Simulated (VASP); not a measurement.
# NaC3 (Cmcm) in VASP: single point with PBE

Aim: the single point of NaC3 with PBE.

All numbers are computed with VASP 6.6.1; they aren't measurements. Logs are shortened: lines on timing, memory, paths and dates and some standing lists are left out, and cuts for length are marked.

**1. The cell of the first run**

Symmetry: Cmcm, No. 63, orthorhombic system. The conventional cell has a = 5.205 Å, b = 10.344 Å, c = 3.671 Å, α = 90.00°, β = 90.00°, γ = 90.00°. Within 4.0 Å of Na (site symmetry m2m) lie 21 C at 2.69 to 3.99 Å and 8 Na at 3.61 to 3.79 Å. C (site symmetry m2m) has 8 C at 1.56 to 2.07 Å within 2.1 Å. C (site symmetry m) has 2 C at 1.42 to 1.56 Å within 1.9 Å.

**2. Single point, PBE**

INCAR reads:

```
  ALGO = Normal
  EDIFF = 1E-6
  ENCUT = 1300
  GGA = PE
  GGA_COMPAT = F
  ISIF = 2
  ISMEAR = 0
  LASPH = T
  LCHARG = F
  LREAL = F
  LWAVE = F
  NBANDS = 31
  NELM = 120
  PREC = Accurate
  SIGMA = 0.1
```

KPOINTS reads:

```
k-points
0
Gamma
  4 4 6
```

POSCAR reads:

```
NaC3
1.0
    2.6022776450     -5.1722382853      0.0000000000
    2.6022776450      5.1722382853      0.0000000000
    0.0000000000      0.0000000000      3.6706017902
Na C
2 6
Direct
    0.6502957164      0.3497042836      0.2500000000
    0.3497042836      0.6502957164      0.7500000000
    0.0362650165      0.9637349835      0.2500000000
    0.9637349835      0.0362650165      0.7500000000
    0.0390039520      0.2345754507      0.2500000000
    0.9609960480      0.7654245493      0.7500000000
    0.2345754507      0.0390039520      0.7500000000
    0.7654245493      0.9609960480      0.2500000000
```

Potentials or basis: VASP PAW PBE potentials, release 64 (Na_sv, C_h).

Run with:

```sh
$ cat potpaw_PBE.64/Na_sv/POTCAR potpaw_PBE.64/C_h/POTCAR > POTCAR
$ mpirun -np 1 vasp_std > vasp.out
```

OUTCAR:

```text
EDIFF = 1E-6
   ENCUT = 1300
   GGA = PE
   ISIF = 2
   ISMEAR = 0
   LASPH = T
   LREAL = F
   NELM = 120
   PREC = Accurate

 ion  position               nearest neighbor table
   1  0.650  0.350  0.250-
   2  0.350  0.650  0.750-
   3  0.036  0.964  0.250-
   4  0.964  0.036  0.750-
   5  0.039  0.235  0.250-   8 1.42
   6  0.961  0.765  0.750-   7 1.42
   7  0.235  0.039  0.750-   6 1.42
   8  0.765  0.961  0.250-   5 1.42

  LATTYP: Found a base centered orthorhombic cell.
 ALAT       =     5.2045552900
 B/A-ratio  =     1.9875812618
 C/A-ratio  =     0.7052671334

  Lattice vectors:

 A1 = (   2.6022776450,  -5.1722382853,   0.0000000000)
 A2 = (   2.6022776450,   5.1722382853,   0.0000000000)
 A3 = (   0.0000000000,   0.0000000000,   3.6706017902)

Analysis of symmetry for initial positions (statically):
=====================================================================
 Subroutine PRICEL returns:
 Original cell was already a primitive cell.

 Routine SETGRP: Setting up the symmetry group for a
 base centered orthorhombic supercell.

 Subroutine GETGRP returns: Found  8 space group operations
 (whereof  4 operations were pure point group operations)
 out of a pool of  8 trial point group operations.

The static configuration has the point symmetry C_2h.
 The point group associated with its full space group is D_2h.

Analysis of symmetry for dynamics (positions and initial velocities):
=====================================================================
 Subroutine PRICEL returns:
 Original cell was already a primitive cell.

 Routine SETGRP: Setting up the symmetry group for a
 base centered orthorhombic supercell.

 Subroutine GETGRP returns: Found  8 space group operations
 (whereof  4 operations were pure point group operations)
 out of a pool of  8 trial point group operations.

The dynamic configuration has the point symmetry C_2h.
 The point group associated with its full space group is D_2h.

 Subroutine INISYM returns: Found  8 space group operations
 (whereof  4 operations are pure point group operations),
 and found     1 'primitive' translations

----------------------------------------------------------------------------------------

                                     Primitive cell

  volume of cell :      98.8097

  direct lattice vectors                    reciprocal lattice vectors
     2.602277645 -5.172238285  0.000000000     0.192139375 -0.096669947  0.000000000
     2.602277645  5.172238285  0.000000000     0.192139375  0.096669947  0.000000000
     0.000000000  0.000000000  3.670601790     0.000000000  0.000000000  0.272434891

  length of vectors
     5.789982541  5.789982541  3.670601790     0.215087466  0.215087466  0.272434891

  position of ions in fractional coordinates (direct lattice)
     0.650295716  0.349704284  0.250000000
     0.349704284  0.650295716  0.750000000
     0.036265017  0.963734983  0.250000000
     0.963734983  0.036265017  0.750000000
     0.039003952  0.234575451  0.250000000
     0.960996048  0.765424549  0.750000000
     0.234575451  0.039003952  0.750000000
     0.765424549  0.960996048  0.250000000

  ion indices of the primitive-cell ions
   primitive index   ion index
                 1           1
                 2           2
                 3           3
                 4           4
                 5           5
                 6           6
                 7           7
                 8           8

----------------------------------------------------------------------------------------

 KPOINTS: k-points

Automatic generation of k-mesh.
 Grid dimensions read from file:
 generate k-points for:    4    4    6

 Generating k-lattice:

  Cartesian coordinates                     Fractional coordinates (reciprocal lattice)
     0.048034844 -0.024167487  0.000000000     0.250000000  0.000000000  0.000000000
     0.048034844  0.024167487  0.000000000     0.000000000  0.250000000  0.000000000
     0.000000000  0.000000000  0.045405815     0.000000000  0.000000000  0.166666667

  Length of vectors
     0.053771866  0.053771866  0.045405815

  Shift w.r.t. Gamma in fractional coordinates (k-lattice)
     0.000000000  0.000000000  0.000000000

 Subroutine IBZKPT returns following result:
 ===========================================

 Found     28 irreducible k-points:

 Following reciprocal coordinates:
            Coordinates               Weight
  0.000000  0.000000  0.000000      1.000000
  0.250000  0.000000  0.000000      4.000000
  0.500000  0.000000  0.000000      2.000000
  0.250000  0.250000  0.000000      2.000000
  0.500000  0.250000  0.000000      4.000000
 -0.250000  0.250000  0.000000      2.000000
[... 16 lines left out ...]
  0.250000  0.000000  0.500000      4.000000
  0.500000  0.000000  0.500000      2.000000
 [... further k-points ...]
   k-points           NKPTS =     28   k-points in BZ     NKDIM =     28   number of bands    NBANDS=     31
   number of dos      NEDOS =    301   number of ions     NIONS =      8
   total plane-waves  NPLWV = 235200
   dimension x,y,z NGX =    70 NGY =   70 NGZ =   48
   dimension x,y,z NGXF=   140 NGYF=  140 NGZF=   96
   ions per type =               2   6
   NGX,Y,Z   is equivalent  to a cutoff of  20.10, 20.10, 21.74 a.u.
   NGXF,Y,Z  is equivalent  to a cutoff of  40.20, 40.20, 43.48 a.u.
 SYSTEM =  unknown system
   PREC   = accura    normal or accurate (medium, high low for compatibility)
   ISTART =      0    job   : 0-new  1-cont  2-samecut
   ICHARG =      2    charge: 1-file 2-atom 10-const
   ISPIN  =      1    spin polarized calculation?
   LNONCOLLINEAR =      F non collinear calculations
   LSORBIT =      F    spin-orbit coupling
   LASPH  =      T    aspherical Exc in radial PAW
   ENCUT  = 1300.0 eV  95.55 Ry    9.77 a.u.  17.02 17.02 10.79*2*pi/ulx,y,z
   NELM   =    120;   NELMIN=  2; NELMDL= -5     # of ELM steps
   EDIFF  = 0.1E-05   stopping-criterion for ELM
   LREAL  =      F    real-space projection
   EDIFFG = 0.1E-04   stopping-criterion for IOM
   NSW    =      0    number of steps for IOM
   IBRION =     -1    ionic relax: 0-MD 1-quasi-New 2-CG
   NFREE  =      0    steps in history (QN), initial steepest desc. (CG)
   ISIF   =      2    stress and relaxation
   ISYM   =      2    0-nonsym 1-usesym 2-fastsym
   POTIM  = 0.5000    time-step for ionic-motion
   TEBEG  =    0.0;   TEEND  =   0.0 temperature during run
   PSTRESS=    0.0 pullay stress
   NELECT =      42.0000    total number of electrons
   NUPDOWN=      -1.0000    fix difference up-down
   EMIN   =  10.00;   EMAX   =-10.00  energy-range for DOS
   EFERMI =   0.00;   METHOD = LEGACY
   ISMEAR =     0;   SIGMA  =   0.10  broadening in eV -4-tet -1-fermi 0-gaus
   EFERMI_NEDOS =   21; number of points for ismear=-14 and -15
   IALGO  =     38    algorithm
   IMIX   =      4    mixing-type and parameters
     AMIX     =   0.40;   BMIX     =  1.00
     AMIX_MAG =   1.60;   BMIX_MAG =  1.00
  volume/ion in A,a.u.               =      12.35        83.35
  Fermi-wavevector in a.u.,A,eV,Ry     =   1.230906  2.326075 20.614580  1.515129
  Thomas-Fermi vector in A             =   2.365736
   LORBIT       =      0    0 simple, 1 ext, 2 COOP (PROOUT), +10 PAW based schemes
   GGA     = PE    functional components
   LHFCALC =     F    Hartree Fock is set to
   AEXX    =    0.0000 exact exchange contribution
   IVDW    =     0    specifies the selected vdW correction
   LEPSILON=     F    determine dielectric tensor
   LRPA    =     F    only Hartree local field effects (RPA)
 non-spin polarized calculation
 Gauss-broadening in eV      SIGMA  =   0.10
  energy-cutoff  :     1300.00
  volume of cell :       98.81
 maximum number of plane-waves:     10553
 NGX is ok and might be reduce to    70

 number of electron      42.0000002 magnetization

 Free energy of the ion-electron system (eV)
  ---------------------------------------------------
  ext. energy  EPLUGINS =         0.00000000
  ---------------------------------------------------
  free energy    TOTEN  =       -44.15623413 eV

  energy without entropy =      -44.15381135  energy(sigma->0) =      -44.15502274

 E-fermi :   2.8101     XC(G=0):  -9.2412

 val. band max:        2.6543365376   @ k =   0.0000   0.0000   0.1667
 cond. band min:       2.8480630768   @ k =   0.5000   0.5000   0.1667
 fundamental gap:      0.1937265392
 Fermi energy:         2.8100782382

 k-point     1 :       0.0000    0.0000    0.0000
  band No.  band energies     occupation
      1     -48.1526      2.00000
      2     -48.1505      2.00000
      3     -20.1155      2.00000
      4     -20.0900      2.00000
      5     -20.0705      2.00000
      6     -20.0595      2.00000
[... 23 lines left out ...]
     30      10.9306      0.00000
     31      11.0349      0.00000

 k-point     2 :       0.2500    0.0000    0.0000
  band No.  band energies     occupation
      1     -48.1524      2.00000
      2     -48.1508      2.00000
      3     -20.1149      2.00000
      4     -20.0938      2.00000
      5     -20.0688      2.00000
      6     -20.0624      2.00000
[... 23 lines left out ...]
     30      11.0241      0.00000
     31      11.3027      0.00000

 k-point     3 :       0.5000    0.0000    0.0000
  band No.  band energies     occupation
      1     -48.1520      2.00000
      2     -48.1511      2.00000
      3     -20.1143      2.00000
      4     -20.0981      2.00000
      5     -20.0690      2.00000
      6     -20.0628      2.00000
[... 23 lines left out ...]
     30      11.0109      0.00000
     31      11.7148      0.00000

 k-point     4 :       0.2500    0.2500    0.0000
  band No.  band energies     occupation
      1     -48.1520      2.00000
      2     -48.1511      2.00000
      3     -20.1157      2.00000
      4     -20.0957      2.00000
      5     -20.0709      2.00000
      6     -20.0619      2.00000
[... 635 lines left out ...]
     30      10.5190      0.00000
     31      11.2303      0.00000

 k-point    23 :       0.2500    0.0000    0.5000
  band No.  band energies     occupation
      1     -48.1507      2.00000
      2     -48.1507      2.00000
      3     -20.1011      2.00000
      4     -20.1011      2.00000
      5     -20.0681      2.00000
      6     -20.0681      2.00000
[... 23 lines left out ...]
     30      10.2992      0.00000
     31      11.2835      0.00000

 k-point    24 :       0.5000    0.0000    0.5000
  band No.  band energies     occupation
      1     -48.1507      2.00000
      2     -48.1507      2.00000
      3     -20.1019      2.00000
      4     -20.1019      2.00000
      5     -20.0695      2.00000
      6     -20.0695      2.00000
[... 23 lines left out ...]
     30      10.2283      0.00000
     31      11.1088      0.00000

 [... further k-points ...]
[... 5 lines left out ...]
  --------------------------------------------------------------------------------------
  -------------------------------------------------------------------------------------
  Total       -0.0407127      0.1030201     -0.0516719      0.0000000      0.0000000      0.0000000
  in kB       -0.6601471      1.6704489     -0.8378487      0.0000000      0.0000000      0.0000000
  external PRESSURE =       0.0574844 kB  Pullay stress =       0.0000000 kB

 VOLUME and BASIS-vectors are now :
 -----------------------------------------------------------------------------
  energy-cutoff  :     1300.00
  volume of cell :       98.81
      direct lattice vectors                 reciprocal lattice vectors
     2.602277645 -5.172238285  0.000000000     0.192139375 -0.096669947  0.000000000
     2.602277645  5.172238285  0.000000000     0.192139375  0.096669947  0.000000000
     0.000000000  0.000000000  3.670601790     0.000000000  0.000000000  0.272434891

 POSITION                                       TOTAL-FORCE (eV/Angst)
 -----------------------------------------------------------------------------------
      2.60228     -1.55473      0.91765         0.000000      0.000728      0.000000
      2.60228      1.55473      2.75295         0.000000     -0.000728     -0.000000
      2.60228      4.79710      0.91765         0.000000     -0.004469     -0.000000
      2.60228     -4.79710      2.75295         0.000000      0.004469      0.000000
      0.71193      1.01154      0.91765        -0.009778     -0.002997     -0.000000
      4.49263     -1.01154      2.75295         0.009778      0.002997      0.000000
      0.71193     -1.01154      2.75295        -0.009778      0.002997      0.000000
      4.49263      1.01154      0.91765         0.009778     -0.002997     -0.000000
 -----------------------------------------------------------------------------------
    total drift:                                0.000000     -0.000000      0.000000

  FREE ENERGIE OF THE ION-ELECTRON SYSTEM (eV)
  ---------------------------------------------------
  free  energy   TOTEN  =       -44.1562341254 eV

  energy  without entropy=      -44.1538113537  energy(sigma->0) =      -44.15502274
```

It took 6 min on 1 thread of Intel Xeon Platinum 8488C (Sapphire Rapids), shared host; peak memory 0.65 GiB.

Results:

| Item | Value |
| --- | --- |
| Free energy | -44.1562 eV |
| Pressure | 0.0 GPa |
| Largest force | 0.010 eV/Å |
| Band gap on the k mesh | zero (bands 21 and 22 overlap by 2.08 eV) |

Forces on the atoms (eV/Å):
```
Na   0.000  0.001  0.000
Na   0.000 -0.001  0.000
C    0.000 -0.004  0.000
C    0.000  0.004  0.000
C   -0.010 -0.003  0.000
C    0.010  0.003  0.000
C   -0.010  0.003  0.000
C    0.010 -0.003  0.000
```

Stress tensor (GPa, compression positive):
```
-0.07  0.00  0.00
 0.00  0.17  0.00
 0.00  0.00 -0.08
```

Levels at points of the mesh, in eV from the Fermi level:
```csv
k point,band 18,band 19,band 20,band 21,band 22,band 23,band 24,band 25
"(0.00, 0.00, 0.00)",-1.84,-1.44,-1.44,-1.09,0.10,1.97,3.98,4.38
"(0.50, 0.00, 0.00)",-2.01,-1.10,-1.00,-0.88,-0.71,1.77,4.00,4.56
"(0.50, 0.50, 0.00)",-2.54,-1.64,-1.30,-0.76,-0.73,1.84,4.22,4.80
"(0.00, 0.00, 0.50)",-2.13,-1.69,-1.69,1.17,1.17,3.83,3.83,4.09
"(0.50, 0.00, 0.50)",-1.82,-1.55,-1.55,1.23,1.23,2.85,2.85,4.31
"(0.50, 0.50, 0.50)",-2.29,-1.37,-1.37,1.23,1.23,3.04,3.04,3.36
```

The gap in the log of VASP goes by the Fermi energy; the results here count the filled bands.